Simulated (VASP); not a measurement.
# CaB2 (P6/mmm) in VASP: density of states with PBEsol

Aim: the density of states of CaB2 with PBEsol.

Everything below comes from runs of VASP 6.6.1. Logs are shortened: lines on timing, memory, paths and dates and some standing lists are left out, and cuts for length are marked.

## Step 1: The cell of the first run

The structure is hexagonal, space group P6/mmm (No. 191). The conventional cell has a = 3.200 Å, b = 3.200 Å, c = 4.024 Å, α = 90.00°, β = 90.00°, γ = 120.00°. Within 3.6 Å of Ca (site symmetry 6/mmm) lie 12 B at 2.73 Å and 6 Ca at 3.20 Å. Within 2.5 Å of B (site symmetry -6m2) lie 3 B at 1.85 Å.

## Step 2: Density of states, PBEsol

POSCAR reads:

```
CaB2
1.0
    3.1995665179      0.0000000000      0.0000000000
   -1.5997832589      2.7709058856      0.0000000000
    0.0000000000      0.0000000000      4.0244130540
Ca B
1 2
Direct
    0.0000000000      0.0000000000      0.0000000000
    0.3333333333      0.6666666667      0.5000000000
    0.6666666667      0.3333333333      0.5000000000
```

INCAR.step1 reads:

```
PREC     = Accurate       # precision mode
ENCUT    = 520            # plane-wave cutoff, eV
EDIFF    = 1E-7           # SCF threshold, eV
ISMEAR   = 0              # smearing method
SIGMA    = 0.05           # smearing width, eV
LREAL    = F              # projectors in reciprocal space
LASPH    = T              # aspherical terms in the spheres
NELM     = 60             # most SCF steps
ALGO     = Normal         # electronic algorithm
ISIF     = 2              # what is computed and relaxed
LWAVE    = F              # write WAVECAR
LCHARG   = T              # write CHGCAR
GGA      = PS             # functional
NBANDS   = 15             # bands
```

KPOINTS.step1 reads:

```
Automatic mesh
0
Gamma
  12 12 8
```

INCAR.step2 reads:

```
PREC     = Accurate       # precision mode
ENCUT    = 520            # plane-wave cutoff, eV
EDIFF    = 1E-7           # SCF threshold, eV
ISMEAR   = -5             # smearing method
SIGMA    = 0.05           # smearing width, eV
LREAL    = F              # projectors in reciprocal space
LASPH    = T              # aspherical terms in the spheres
NELM     = 60             # most SCF steps
ALGO     = Normal         # electronic algorithm
ISIF     = 2              # what is computed and relaxed
LWAVE    = F              # write WAVECAR
LCHARG   = F              # write CHGCAR
GGA      = PS             # functional
LORBIT   = 10             # projections on sites
NEDOS    = 1001           # points of the DOS
ICHARG   = 11             # starting density
```

KPOINTS.step2 reads:

```
Automatic mesh
0
Gamma
  18 18 12
```

Potentials or basis: VASP PAW PBE potentials, release 64 (Ca_sv, B).

Run with:

```
> cat potpaw_PBE.64/Ca_sv/POTCAR potpaw_PBE.64/B/POTCAR > POTCAR
> cp INCAR.step1 INCAR
> cp KPOINTS.step1 KPOINTS
> mpirun -np 1 vasp_std > vasp.out
> cp INCAR.step2 INCAR
> cp KPOINTS.step2 KPOINTS
> mpirun -np 1 vasp_std > vasp.out
```

OUTCAR:

```text
PREC = Accurate
   ENCUT = 520
   EDIFF = 1E-7
   ISMEAR = -5
   LREAL = F
   LASPH = T
   NELM = 60
   ISIF = 2
   GGA = PS
   LORBIT = 10
   ICHARG = 11

 ion  position               nearest neighbor table
   1  0.000  0.000  0.000-
   2  0.333  0.667  0.500-   3 1.85   3 1.85   3 1.85
   3  0.667  0.333  0.500-   2 1.85   2 1.85   2 1.85

  LATTYP: Found a hexagonal cell.
 ALAT       =     3.1995665179
 C/A-ratio  =     1.2577994649

  Lattice vectors:

 A1 = (   3.1995665179,   0.0000000000,   0.0000000000)
 A2 = (  -1.5997832589,   2.7709058856,   0.0000000000)
 A3 = (   0.0000000000,   0.0000000000,   4.0244130540)

Analysis of symmetry for initial positions (statically):
=====================================================================
 Subroutine PRICEL returns:
 Original cell was already a primitive cell.

 Routine SETGRP: Setting up the symmetry group for a
 hexagonal supercell.

 Subroutine GETGRP returns: Found 24 space group operations
 (whereof 24 operations were pure point group operations)
 out of a pool of 24 trial point group operations.

The static configuration has the point symmetry D_6h.

Analysis of symmetry for dynamics (positions and initial velocities):
=====================================================================
 Subroutine PRICEL returns:
 Original cell was already a primitive cell.

 Routine SETGRP: Setting up the symmetry group for a
 hexagonal supercell.

 Subroutine GETGRP returns: Found 24 space group operations
 (whereof 24 operations were pure point group operations)
 out of a pool of 24 trial point group operations.

The dynamic configuration has the point symmetry D_6h.

 Subroutine INISYM returns: Found 24 space group operations
 (whereof 24 operations are pure point group operations),
 and found     1 'primitive' translations

----------------------------------------------------------------------------------------

                                     Primitive cell

  volume of cell :      35.6792

  direct lattice vectors                    reciprocal lattice vectors
     3.199566518  0.000000000  0.000000000     0.312542338  0.180446403  0.000000000
    -1.599783259  2.770905886  0.000000000     0.000000000  0.360892806  0.000000000
     0.000000000  0.000000000  4.024413054     0.000000000  0.000000000  0.248483440

  length of vectors
     3.199566518  3.199566518  4.024413054     0.360892806  0.360892806  0.248483440

  position of ions in fractional coordinates (direct lattice)
     0.000000000  0.000000000  0.000000000
     0.333333333  0.666666667  0.500000000
     0.666666667  0.333333333  0.500000000

  ion indices of the primitive-cell ions
   primitive index   ion index
                 1           1
                 2           2
                 3           3

----------------------------------------------------------------------------------------

 KPOINTS: Automatic mesh

Automatic generation of k-mesh.
 Grid dimensions read from file:
 generate k-points for:   18   18   12

 Generating k-lattice:

  Cartesian coordinates                     Fractional coordinates (reciprocal lattice)
     0.017363463  0.010024800  0.000000000     0.055555556  0.000000000  0.000000000
     0.000000000  0.020049600  0.000000000     0.000000000  0.055555556  0.000000000
     0.000000000  0.000000000  0.020706953     0.000000000  0.000000000  0.083333333

  Length of vectors
     0.020049600  0.020049600  0.020706953

  Shift w.r.t. Gamma in fractional coordinates (k-lattice)
     0.000000000  0.000000000  0.000000000

 TETIRR: Found   3954 inequivalent tetrahedra from    23328

 Subroutine IBZKPT returns following result:
 ===========================================

 Found    259 irreducible k-points:

 Following reciprocal coordinates:
            Coordinates               Weight
  0.000000  0.000000  0.000000      1.000000
  0.055556  0.000000  0.000000      6.000000
  0.111111  0.000000  0.000000      6.000000
  0.166667  0.000000  0.000000      6.000000
  0.222222  0.000000  0.000000      6.000000
  0.277778  0.000000  0.000000      6.000000
[... 16 lines left out ...]
  0.333333  0.111111  0.000000     12.000000
  0.388889  0.111111  0.000000     12.000000
 [... further k-points ...]
   k-points           NKPTS =    259   k-points in BZ     NKDIM =    259   number of bands    NBANDS=     12
   number of dos      NEDOS =   1001   number of ions     NIONS =      3
   total plane-waves  NPLWV =  17280
   dimension x,y,z NGX =    24 NGY =   24 NGZ =   30
   dimension x,y,z NGXF=    48 NGYF=   48 NGZF=   60
   ions per type =               1   2
   NGX,Y,Z   is equivalent  to a cutoff of  12.47, 12.47, 12.39 a.u.
   NGXF,Y,Z  is equivalent  to a cutoff of  24.94, 24.94, 24.79 a.u.
 SYSTEM =  unknown system
   PREC   = accura    normal or accurate (medium, high low for compatibility)
   ISTART =      0    job   : 0-new  1-cont  2-samecut
   ICHARG =     11    charge: 1-file 2-atom 10-const
   ISPIN  =      1    spin polarized calculation?
   LNONCOLLINEAR =      F non collinear calculations
   LSORBIT =      F    spin-orbit coupling
   LASPH  =      T    aspherical Exc in radial PAW
   ENCUT  =  520.0 eV  38.22 Ry    6.18 a.u.   5.95  5.95  7.48*2*pi/ulx,y,z
   NELM   =     60;   NELMIN=  2; NELMDL=  0     # of ELM steps
   EDIFF  = 0.1E-06   stopping-criterion for ELM
   LREAL  =      F    real-space projection
   EDIFFG = 0.1E-05   stopping-criterion for IOM
   NSW    =      0    number of steps for IOM
   IBRION =     -1    ionic relax: 0-MD 1-quasi-New 2-CG
   NFREE  =      0    steps in history (QN), initial steepest desc. (CG)
   ISIF   =      2    stress and relaxation
   ISYM   =      2    0-nonsym 1-usesym 2-fastsym
   POTIM  = 0.5000    time-step for ionic-motion
   TEBEG  =    0.0;   TEEND  =   0.0 temperature during run
   PSTRESS=    0.0 pullay stress
   NELECT =      16.0000    total number of electrons
   NUPDOWN=      -1.0000    fix difference up-down
   EMIN   =  10.00;   EMAX   =-10.00  energy-range for DOS
   EFERMI =   0.00;   METHOD = LEGACY
   ISMEAR =    -5;   SIGMA  =   0.05  broadening in eV -4-tet -1-fermi 0-gaus
   EFERMI_NEDOS =   21; number of points for ismear=-14 and -15
   IALGO  =     38    algorithm
   IMIX   =      4    mixing-type and parameters
     AMIX     =   0.40;   BMIX     =  1.00
     AMIX_MAG =   1.60;   BMIX_MAG =  1.00
  volume/ion in A,a.u.               =      11.89        80.26
  Fermi-wavevector in a.u.,A,eV,Ry     =   1.253073  2.367964 21.363755  1.570192
  Thomas-Fermi vector in A             =   2.386943
   LORBIT       =     10    0 simple, 1 ext, 2 COOP (PROOUT), +10 PAW based schemes
   GGA     = PS    functional components
   LHFCALC =     F    Hartree Fock is set to
   AEXX    =    0.0000 exact exchange contribution
   IVDW    =     0    specifies the selected vdW correction
   LEPSILON=     F    determine dielectric tensor
   LRPA    =     F    only Hartree local field effects (RPA)
 non-spin polarized calculation
 Fermi weights with tetrahedron method with Bloechl corrections
  energy-cutoff  :      520.00
  volume of cell :       35.68
 maximum number of plane-waves:       981
 NGX is ok and might be reduce to    24

 number of electron      16.0000002 magnetization

 Free energy of the ion-electron system (eV)
  ---------------------------------------------------
  ext. energy  EPLUGINS =         0.00000000
  ---------------------------------------------------
  free energy    TOTEN  =       -16.71375082 eV

  energy without entropy =      -16.71375082  energy(sigma->0) =      -16.71375082

 E-fermi :   4.7201     XC(G=0): -11.0617

 val. band max:        4.7289157032   @ k =   0.1111   0.0556   0.4167
 cond. band min:       4.6038315500   @ k =   0.3333   0.3333   0.1667
 fundamental gap:     -0.1250841532
 Fermi energy:         4.7201397471

 k-point     1 :       0.0000    0.0000    0.0000
  band No.  band energies     occupation
      1     -34.6794      2.00000
      2     -15.7857      2.00000
      3     -15.5228      2.00000
      4     -15.5228      2.00000
      5      -5.7656      2.00000
      6       2.9763      2.00000
      7       5.0870      0.00000
      8       5.0956      0.00000
      9       5.0956      0.00000
     10      10.2702      0.00000
     11      10.2702      0.00000
     12      11.1144      0.00000

 k-point     2 :       0.0556    0.0000    0.0000
  band No.  band energies     occupation
      1     -34.6755      2.00000
      2     -15.7803      2.00000
      3     -15.5507      2.00000
      4     -15.5285      2.00000
      5      -5.7102      2.00000
      6       2.9769      2.00000
      7       4.8668      0.44829
      8       5.0384      0.00000
      9       5.1591      0.00000
     10      10.0721      0.00000
     11      10.2211      0.00000
     12      11.0868      0.00000

 k-point     3 :       0.1111    0.0000    0.0000
  band No.  band energies     occupation
      1     -34.6646      2.00000
      2     -15.7648      2.00000
      3     -15.6299      2.00000
      4     -15.5449      2.00000
      5      -5.5460      2.00000
      6       2.9810      2.00000
      7       4.2670      2.07384
      8       4.8779     -0.09380
      9       5.3616      0.00000
     10       9.6299      0.00000
     11      10.1940      0.00000
     12      10.9781      0.00000
[... 286 lines left out ...]
 k-point    23 :       0.3333    0.1111    0.0000
  band No.  band energies     occupation
      1     -34.5616      2.00000
      2     -16.2606      2.00000
      3     -15.7463      2.00000
      4     -15.6192      2.00000
      5      -3.1915      2.00000
      6      -0.1263      2.00000
      7       2.8649      2.00000
      8       3.3096      2.00000
      9       6.5218      0.00000
     10       7.5740      0.00000
     11       9.5269      0.00000
     12      11.2003      0.00000

 k-point    24 :       0.3889    0.1111    0.0000
  band No.  band energies     occupation
      1     -34.5510      2.00000
      2     -16.3201      2.00000
      3     -15.7671      2.00000
      4     -15.6041      2.00000
      5      -2.5325      2.00000
      6      -0.9479      2.00000
      7       2.7265      2.00000
      8       3.3958      2.00000
      9       6.4219      0.00000
     10       7.2118      0.00000
     11      10.1478      0.00000
     12      11.1364      0.00000

 [... further k-points ...]

------------------------ aborting loop because EDIFF is reached ----------------------------------------

  FORCE on cell =-STRESS in cart. coord.  units (eV):
  Direction    XX          YY          ZZ          XY          YZ          ZX
  --------------------------------------------------------------------------------------
  -------------------------------------------------------------------------------------
  Total        0.0556821      0.0556821      0.1555076      0.0000000      0.0000000      0.0000000
  in kB        2.5004052      2.5004052      6.9830766      0.0000000      0.0000000      0.0000000
  external PRESSURE =       3.9946290 kB  Pullay stress =       0.0000000 kB

 VOLUME and BASIS-vectors are now :
 -----------------------------------------------------------------------------
  energy-cutoff  :      520.00
  volume of cell :       35.68
      direct lattice vectors                 reciprocal lattice vectors
     3.199566518  0.000000000  0.000000000     0.312542338  0.180446403  0.000000000
    -1.599783259  2.770905886  0.000000000     0.000000000  0.360892806  0.000000000
     0.000000000  0.000000000  4.024413054     0.000000000  0.000000000  0.248483440

 POSITION                                       TOTAL-FORCE (eV/Angst)
 -----------------------------------------------------------------------------------
      0.00000      0.00000      0.00000        -0.000000      0.000000      0.000000
     -0.00000      1.84727      2.01221        -0.000000      0.000000      0.000000
      1.59978      0.92364      2.01221         0.000000      0.000000      0.000000
 -----------------------------------------------------------------------------------
    total drift:                               -0.000000      0.000000     -0.000000

  FREE ENERGIE OF THE ION-ELECTRON SYSTEM (eV)
  ---------------------------------------------------
  free  energy   TOTEN  =       -16.7137508170 eV

  energy  without entropy=      -16.7137508170  energy(sigma->0) =      -16.71375082

 total charge

# of ion       s       p       d       tot
------------------------------------------
    1        2.059   5.886   0.371   8.317
    2        0.676   1.127   0.000   1.803
    3        0.676   1.127   0.000   1.803
--------------------------------------------------
tot          3.412   8.141   0.371  11.924
```

Run time: 77 s. Hardware: 1 thread of Intel Xeon 6975P-C, shared host; peak memory 0.24 GiB.

Results:

| Property | Result |
| --- | --- |
| Valence electrons inside the program's atomic spheres | Ca 8.32; B 1.80 |

Levels at points of the mesh, in eV from the Fermi level:
```csv
k point,band 4,band 5,band 6,band 7,band 8,band 9,band 10,band 11,band 12
"(0.00, 0.00, 0.00)",-20.24,-10.49,-1.74,0.37,0.38,0.38,5.55,5.55,6.39
"(0.50, 0.00, 0.00)",-20.32,-6.81,-6.42,-1.45,-1.16,0.93,3.24,5.39,6.51
"(0.00, 0.00, 0.50)",-20.24,-9.36,-4.74,0.98,0.98,3.45,4.16,4.16,4.30
"(0.50, 0.00, 0.50)",-20.42,-7.38,-5.48,-1.72,-0.93,-0.64,5.37,5.73,6.57
```

Caveat: the PAW data sets were made with another functional, which shifts forces and pressure a little; tetrahedron occupations give inexact forces and stress in metals.
